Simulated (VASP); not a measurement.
Input of a VASP 6.6.1 run:

Contents of INCAR:

```
SYSTEM = AlNi
PREC = Accurate ; ENCUT = 600
EDIFF = 1E-6 ; ISMEAR = -1
SIGMA = 0.1 ; LREAL = .False.
LASPH = .True. ; NELM = 100
ALGO = Normal ; ISIF = 4
LWAVE = .False. ; LCHARG = .False.
GGA = PE ; IBRION = 2
NSW = 50 ; EDIFFG = -0.005
```

KPOINTS

```
regular mesh
0
Gamma
  11 11 7
  0 0 0
```

Contents of POSCAR:

```
AlNi
1.0
    3.2409206001      0.0000000000      0.0000000000
   -1.6204603000      2.8067195713      0.0000000000
    0.0000000000      0.0000000000      4.5036752916
Ni Al
2 2
Direct
    0.0000000000      0.0000000000      0.0000000000
    0.0000000000      0.0000000000      0.5000000000
    0.3333333333      0.6666666667      0.2500000000
    0.6666666667      0.3333333333      0.7500000000
```

Potentials or basis: VASP PAW PBE potentials, release 64 (Ni, Al).

Run with:

```bash
$ cat potpaw_PBE.64/Ni/POTCAR potpaw_PBE.64/Al/POTCAR > POTCAR
$ mpirun -np 1 vasp_std > vasp.out
```

Question: What does it give for the band gap on the k mesh?

Answer: Zero (bands 13 and 14 overlap by 2.72 eV).

Final structure:
```yaml
crystal:
  lattice:
    - [2.55512, 0.00000, 0.00000]
    - [-1.27756, 2.21280, 0.00000]
    - [0.00000, 0.00000, 7.24569]
  atoms:
    - { symbol: Ni, position: [0.00000, 0.00000, 0.00000] }
    - { symbol: Ni, position: [0.00000, 0.00000, 0.50000] }
    - { symbol: Al, position: [0.33333, 0.66667, 0.25000] }
    - { symbol: Al, position: [0.66667, 0.33333, 0.75000] }
```

Caveat: a cell axis changed by over 15 % at a fixed basis, so the end point is rough. Spin polarisation is off, so any magnetic state and its effect on volume and gap are missing.

The PBE cell relaxation behind this (4 atoms in its input) took 5 min of wall time on one MPI rank of AMD EPYC 9R45 (Zen 5). The host was shared with other jobs.
